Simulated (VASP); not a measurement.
# Zn in VASP: single point with r2SCAN

Aim: the single point of Zn with r2SCAN.

All numbers are computed with VASP 6.6.1; they aren't measurements. Logs are shortened: lines on timing, memory, paths and dates and some standing lists are left out, and cuts for length are marked.

## (1) The cell of the first run

The cell holds a sublattice, 1 atom: a = 3.649 Å, b = 3.649 Å, c = 3.649 Å, α = 90.00°, β = 90.00°, γ = 90.00°.

## (2) Single point, r2SCAN

Input file POSCAR:

```
Zn
1.0
    3.6486837200      0.0000000000      0.0000000000
    0.0000000000      3.6486837200      0.0000000000
    0.0000000000      0.0000000000      3.6486837200
Zn
1
Direct
    0.5000000000      0.5000000000      0.5000000000
```

Input file INCAR.step1:

```
PREC = Accurate ; ENCUT = 440
ISMEAR = 0 ; SIGMA = 0.1
LREAL = F ; LASPH = T
NELM = 120 ; NBANDS = 12
GGA = PE ; ALGO = Normal
EDIFF = 1E-5 ; LWAVE = T
LCHARG = F ; GGA_COMPAT = F
```

Input file INCAR.step2:

```
PREC = Accurate ; ENCUT = 440
EDIFF = 1E-6 ; ISMEAR = 0
SIGMA = 0.1 ; LREAL = F
LASPH = T ; NELM = 120
ALGO = Normal ; ISIF = 2
LWAVE = F ; LCHARG = F
METAGGA = R2SCAN ; LMIXTAU = T
NBANDS = 12 ; ISTART = 1
GGA_COMPAT = F
```

Input file KPOINTS:

```
regular mesh
0
Gamma
  10 10 10
```

Potentials or basis: VASP PAW PBE potentials, release 64 (Zn).

Launch:

```
> cat potpaw_PBE.64/Zn/POTCAR > POTCAR
> cp INCAR.step1 INCAR
> mpirun -np 1 vasp_std > vasp.out
> cp INCAR.step2 INCAR
> mpirun -np 1 vasp_std > vasp.out
```

OUTCAR:

```text
PREC = Accurate
   ENCUT = 440
   EDIFF = 1E-6
   ISMEAR = 0
   LREAL = F
   LASPH = T
   NELM = 120
   ISIF = 2
   METAGGA = R2SCAN
   ISTART = 1

 ion  position               nearest neighbor table
   1  0.500  0.500  0.500-

  LATTYP: Found a simple cubic cell.
 ALAT       =     3.6486837200

  Lattice vectors:

 A1 = (   3.6486837200,   0.0000000000,   0.0000000000)
 A2 = (   0.0000000000,   3.6486837200,   0.0000000000)
 A3 = (   0.0000000000,   0.0000000000,   3.6486837200)

Analysis of symmetry for initial positions (statically):
=====================================================================
 Subroutine PRICEL returns:
 Original cell was already a primitive cell.

 Routine SETGRP: Setting up the symmetry group for a
 simple cubic supercell.

 Subroutine GETGRP returns: Found 48 space group operations
 (whereof 48 operations were pure point group operations)
 out of a pool of 48 trial point group operations.

The static configuration has the point symmetry O_h .

Analysis of symmetry for dynamics (positions and initial velocities):
=====================================================================
 Subroutine PRICEL returns:
 Original cell was already a primitive cell.

 Routine SETGRP: Setting up the symmetry group for a
 simple cubic supercell.

 Subroutine GETGRP returns: Found 48 space group operations
 (whereof 48 operations were pure point group operations)
 out of a pool of 48 trial point group operations.

The dynamic configuration has the point symmetry O_h .

 Subroutine INISYM returns: Found 48 space group operations
 (whereof 48 operations are pure point group operations),
 and found     1 'primitive' translations

----------------------------------------------------------------------------------------

                                     Primitive cell

  volume of cell :      48.5745

  direct lattice vectors                    reciprocal lattice vectors
     3.648683720  0.000000000  0.000000000     0.274071440  0.000000000  0.000000000
     0.000000000  3.648683720  0.000000000     0.000000000  0.274071440  0.000000000
     0.000000000  0.000000000  3.648683720     0.000000000  0.000000000  0.274071440

  length of vectors
     3.648683720  3.648683720  3.648683720     0.274071440  0.274071440  0.274071440

  position of ions in fractional coordinates (direct lattice)
     0.500000000  0.500000000  0.500000000

  ion indices of the primitive-cell ions
   primitive index   ion index
                 1           1

----------------------------------------------------------------------------------------

 KPOINTS: regular mesh

Automatic generation of k-mesh.
 Grid dimensions read from file:
 generate k-points for:   10   10   10

 Generating k-lattice:

  Cartesian coordinates                     Fractional coordinates (reciprocal lattice)
     0.027407144  0.000000000  0.000000000     0.100000000  0.000000000  0.000000000
     0.000000000  0.027407144  0.000000000     0.000000000  0.100000000  0.000000000
     0.000000000  0.000000000  0.027407144     0.000000000  0.000000000  0.100000000

  Length of vectors
     0.027407144  0.027407144  0.027407144

  Shift w.r.t. Gamma in fractional coordinates (k-lattice)
     0.000000000  0.000000000  0.000000000

 Subroutine IBZKPT returns following result:
 ===========================================

 Found     56 irreducible k-points:

 Following reciprocal coordinates:
            Coordinates               Weight
  0.000000  0.000000  0.000000      1.000000
  0.100000  0.000000  0.000000      6.000000
  0.200000  0.000000  0.000000      6.000000
  0.300000  0.000000  0.000000      6.000000
  0.400000  0.000000  0.000000      6.000000
  0.500000  0.000000  0.000000      3.000000
[... 16 lines left out ...]
  0.200000  0.100000  0.100000     24.000000
  0.300000  0.100000  0.100000     24.000000
 [... further k-points ...]
   k-points           NKPTS =     56   k-points in BZ     NKDIM =     56   number of bands    NBANDS=     12
   number of dos      NEDOS =    301   number of ions     NIONS =      1
   total plane-waves  NPLWV =  21952
   dimension x,y,z NGX =    28 NGY =   28 NGZ =   28
   dimension x,y,z NGXF=    56 NGYF=   56 NGZF=   56
   ions per type =               1
   NGX,Y,Z   is equivalent  to a cutoff of  12.76, 12.76, 12.76 a.u.
   NGXF,Y,Z  is equivalent  to a cutoff of  25.52, 25.52, 25.52 a.u.
 SYSTEM =  unknown system
   PREC   = accura    normal or accurate (medium, high low for compatibility)
   ISTART =      1    job   : 0-new  1-cont  2-samecut
   ICHARG =      0    charge: 1-file 2-atom 10-const
   ISPIN  =      1    spin polarized calculation?
   LNONCOLLINEAR =      F non collinear calculations
   LSORBIT =      F    spin-orbit coupling
   LASPH  =      T    aspherical Exc in radial PAW
   ENCUT  =  440.0 eV  32.34 Ry    5.69 a.u.   6.24  6.24  6.24*2*pi/ulx,y,z
   NELM   =    120;   NELMIN=  2; NELMDL=  0     # of ELM steps
   EDIFF  = 0.1E-05   stopping-criterion for ELM
   LREAL  =      F    real-space projection
   EDIFFG = 0.1E-04   stopping-criterion for IOM
   NSW    =      0    number of steps for IOM
   IBRION =     -1    ionic relax: 0-MD 1-quasi-New 2-CG
   NFREE  =      0    steps in history (QN), initial steepest desc. (CG)
   ISIF   =      2    stress and relaxation
   ISYM   =      2    0-nonsym 1-usesym 2-fastsym
   POTIM  = 0.5000    time-step for ionic-motion
   TEBEG  =    0.0;   TEEND  =   0.0 temperature during run
   PSTRESS=    0.0 pullay stress
   NELECT =      12.0000    total number of electrons
   NUPDOWN=      -1.0000    fix difference up-down
   EMIN   =  10.00;   EMAX   =-10.00  energy-range for DOS
   EFERMI =   0.00;   METHOD = LEGACY
   ISMEAR =     0;   SIGMA  =   0.10  broadening in eV -4-tet -1-fermi 0-gaus
   EFERMI_NEDOS =   21; number of points for ismear=-14 and -15
   IALGO  =     38    algorithm
   IMIX   =      4    mixing-type and parameters
     AMIX     =   0.40;   BMIX     =  1.00
     AMIX_MAG =   1.60;   BMIX_MAG =  1.00
  volume/ion in A,a.u.               =      48.57       327.80
  Fermi-wavevector in a.u.,A,eV,Ry     =   1.027225  1.941174 14.356755  1.055192
  Thomas-Fermi vector in A             =   2.161159
   LORBIT       =      0    0 simple, 1 ext, 2 COOP (PROOUT), +10 PAW based schemes
   METAGGA = R2SCAN    functional components
   LHFCALC =     F    Hartree Fock is set to
   AEXX    =    0.0000 exact exchange contribution
   IVDW    =     0    specifies the selected vdW correction
   LEPSILON=     F    determine dielectric tensor
   LRPA    =     F    only Hartree local field effects (RPA)
 non-spin polarized calculation
 Gauss-broadening in eV      SIGMA  =   0.10
  energy-cutoff  :      440.00
  volume of cell :       48.57
 maximum number of plane-waves:      1064
 NGX is ok and might be reduce to    28

 number of electron      11.9999973 magnetization

 Free energy of the ion-electron system (eV)
  ---------------------------------------------------
  ext. energy  EPLUGINS =         0.00000000
  ---------------------------------------------------
  free energy    TOTEN  =        -7.63799649 eV

  energy without entropy =       -7.63706745  energy(sigma->0) =       -7.63753197

 E-fermi :  -1.6090     XC(G=0):  -6.7732

 val. band max:       -1.6914595206   @ k =   0.5000   0.0000   0.0000
 cond. band min:      -1.5826403135   @ k =   0.5000   0.1000   0.0000
 fundamental gap:      0.1088192071
 Fermi energy:        -1.6089736034

 k-point     1 :       0.0000    0.0000    0.0000
  band No.  band energies     occupation
      1      -8.5554      2.00000
      2      -8.5554      2.00000
      3      -8.4064      2.00000
      4      -8.4064      2.00000
      5      -8.4064      2.00000
      6      -6.4434      2.00000
      7       4.8198      0.00000
      8       4.8198      0.00000
      9       4.8198      0.00000
     10       6.9813      0.00000
     11       7.8909      0.00000
     12       7.8909      0.00000

 k-point     2 :       0.1000    0.0000    0.0000
  band No.  band energies     occupation
      1      -8.5544      2.00000
      2      -8.5451      2.00000
      3      -8.4104      2.00000
      4      -8.4104      2.00000
      5      -8.4060      2.00000
      6      -6.3383      2.00000
      7       3.5936      0.00000
      8       4.9184      0.00000
      9       4.9184      0.00000
     10       7.2982      0.00000
     11       7.9949      0.00000
     12       9.1008      0.00000

 k-point     3 :       0.2000    0.0000    0.0000
  band No.  band energies     occupation
      1      -8.5516      2.00000
      2      -8.5197      2.00000
      3      -8.4210      2.00000
      4      -8.4210      2.00000
      5      -8.4050      2.00000
      6      -6.0266      2.00000
      7       1.7885      0.00000
      8       5.2002      0.00000
      9       5.2002      0.00000
     10       7.6564      0.00000
     11       8.3048      0.00000
     12      11.3285      0.00000
[... 286 lines left out ...]
 k-point    23 :       0.2000    0.1000    0.1000
  band No.  band energies     occupation
      1      -8.5355      2.00000
      2      -8.5111      2.00000
      3      -8.4265      2.00000
      4      -8.4251      2.00000
      5      -8.4132      2.00000
      6      -5.8183      2.00000
      7       1.9979      0.00000
      8       4.0668      0.00000
      9       4.1302      0.00000
     10       8.9880      0.00000
     11       9.7598      0.00000
     12      11.3069      0.00000

 k-point    24 :       0.3000    0.1000    0.1000
  band No.  band energies     occupation
      1      -8.5323      2.00000
      2      -8.4800      2.00000
      3      -8.4406      2.00000
      4      -8.4388      2.00000
      5      -8.4120      2.00000
      6      -5.3255      2.00000
      7       0.3625      0.00000
      8       4.5325      0.00000
      9       4.5653      0.00000
     10       9.0767      0.00000
     11      10.0882      0.00000
     12      11.0563      0.00000

 [... further k-points ...]

------------------------ aborting loop because EDIFF is reached ----------------------------------------

  FORCE on cell =-STRESS in cart. coord.  units (eV):
  Direction    XX          YY          ZZ          XY          YZ          ZX
  --------------------------------------------------------------------------------------
  -------------------------------------------------------------------------------------
  Total       -0.5143903     -0.5143903     -0.5143903      0.0000000      0.0000000     -0.0000000
  in kB      -16.9665947    -16.9665947    -16.9665947      0.0000000      0.0000000     -0.0000000
  external PRESSURE =     -16.9665947 kB  Pullay stress =       0.0000000 kB

 VOLUME and BASIS-vectors are now :
 -----------------------------------------------------------------------------
  energy-cutoff  :      440.00
  volume of cell :       48.57
      direct lattice vectors                 reciprocal lattice vectors
     3.648683720  0.000000000  0.000000000     0.274071440  0.000000000  0.000000000
     0.000000000  3.648683720  0.000000000     0.000000000  0.274071440  0.000000000
     0.000000000  0.000000000  3.648683720     0.000000000  0.000000000  0.274071440

 POSITION                                       TOTAL-FORCE (eV/Angst)
 -----------------------------------------------------------------------------------
      1.82434      1.82434      1.82434         0.000000      0.000000      0.000000
 -----------------------------------------------------------------------------------
    total drift:                                0.000000      0.000000      0.000000

  FREE ENERGIE OF THE ION-ELECTRON SYSTEM (eV)
  ---------------------------------------------------
  free  energy   TOTEN  =        -7.6379964935 eV

  energy  without entropy=       -7.6370674482  energy(sigma->0) =       -7.63753197
```

Run time: 94 s. Hardware: 1 thread of Intel Xeon (Emerald Rapids), shared host; peak memory 0.17 GiB.

What came out:

```
Free energy            : -7.6380 eV
Pressure               : -1.7 GPa
Band gap on the k mesh : zero (bands 6 and 7 overlap by 0.60 eV)
```

Levels at points of the mesh, in eV from the Fermi level:
```tsv
k point	band 4	band 5	band 6	band 7	band 8	band 9
(0.00, 0.00, 0.00)	-6.80	-6.80	-4.83	6.43	6.43	6.43
(0.50, 0.00, 0.00)	-6.84	-6.79	-3.02	-0.08	7.83	7.83
(0.50, 0.50, 0.00)	-6.83	-6.75	-1.26	1.63	1.63	5.03
(0.50, 0.50, 0.50)	-6.75	-6.75	0.51	3.18	3.18	3.18
```

Caveat: the PAW data sets were made with another functional, which shifts forces and pressure a little.

The gap in the log of VASP goes by the Fermi energy; the results here count the filled bands.